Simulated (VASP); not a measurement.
ZrO2, 6 atoms in the cell. Symmetry: Pmmn, No. 59, orthorhombic system. Conventional cell: a = 3.565 Å, b = 3.601 Å, c = 5.228 Å, α = 90.00°, β = 90.00°, γ = 90.00°. Within 2.7 Å of Zr (site symmetry mm2) lie 8 O at 2.06 to 2.40 Å. O (site symmetry mm2) has 4 Zr at 2.07 to 2.39 Å and 6 O at 2.59 to 2.61 Å within 2.7 Å. O (site symmetry mm2) has 4 Zr at 2.06 to 2.40 Å and 6 O at 2.59 to 2.61 Å within 2.7 Å.  This cell differs from its parent crystal: strain -0.0100 x Voigt [1, 0, 0, 0, 0, 0].

* Program: VASP 6.6.1
* Task: single point
* Functional: r2SCAN
* Potentials or basis: VASP PAW PBE potentials, release 64 (Zr_sv, O)
* Cutoff: 660 eV
* k mesh: 6 × 6 × 6
* Occupations: gaussian, width 0.05 eV
* Spin: no spin polarisation
* Dipole correction: no
* Further INCAR settings: ALGO = Normal; EDIFF = 1e-06; NBANDS = 33

Potentials or basis: VASP PAW PBE potentials, release 64 (Zr_sv, O).

Command:

```console
$ cat potpaw_PBE.64/Zr_sv/POTCAR potpaw_PBE.64/O/POTCAR > POTCAR
$ cp INCAR.step1 INCAR
$ mpirun -np 1 vasp_std > vasp.out
$ cp INCAR.step2 INCAR
$ mpirun -np 1 vasp_std > vasp.out
```

Hardware: 1 thread of Oxide Virtual Turin-like Processor, with other jobs on the host.

Estimate the wall time of this run.

Run time: 14 min on 1 thread of Oxide Virtual Turin-like Processor, with other jobs on the host, peak memory 0.28 GiB. Counts: k points 64.
